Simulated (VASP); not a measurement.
Crystal: SiNi3.

```
Si Ni
1.0
     3.55110    0.00000    0.00000
     0.00000    3.55110    0.00000
     0.00000    0.00000    3.55110
Si Ni
1 3
Cartesian
  0.0000 0.0000 0.0000
  0.0000 1.7755 1.7755
  1.7755 0.0000 1.7755
  1.7755 1.7755 0.0000
```

- Program: VASP 6.6.1
- Task: relaxation of cell and atoms
- Functional: PBE
- Dispersion: D3(BJ)
- Potentials or basis: VASP PAW PBE potentials, release 64 (Si, Ni)
- Cutoff: 600 eV
- k mesh: 6 × 6 × 6
- Occupations: gaussian, width 0.1 eV
- Spin: no spin polarisation

At the start: pressure -14.3 GPa; volume 11.20 Å³/atom.

**Question.** Where does the relaxation end?

**Answer.** Over 3 steps the energy falls by 38.3 meV/atom and the volume is 10.41 Å³/atom (-7.0 %); space group Pm-3m (No. 221, to 0.1 Å) before and after.

Step by step:
| step | energy change (eV) | largest force (eV/Å) | pressure (GPa) | volume (Å³) |
| --- | --- | --- | --- | --- |
| 1 | 0.0000 | 0.0000 | -14.33 | 44.78 |
| 2 | 0.0293 | 0.0000 | 20.95 | 38.60 |
| 3 | -0.1531 | 0.0000 | -0.18 | 41.64 |

Final structure:
```
Si Ni
1.0
     3.46612    0.00000    0.00000
     0.00000    3.46612    0.00000
     0.00000    0.00000    3.46612
Si Ni
1 3
Direct
  0.00000 0.00000 0.00000
  0.00000 0.50000 0.50000
  0.50000 0.00000 0.50000
  0.50000 0.50000 0.00000
```

The PBE+D3(BJ) cell relaxation behind this (4 atoms in its input) needed 46 s (wall time) on one MPI rank of Intel Xeon (Emerald Rapids). Command: `mpirun -np 1 vasp_std > vasp.out`. The host was shared with other jobs, which can slow a run.
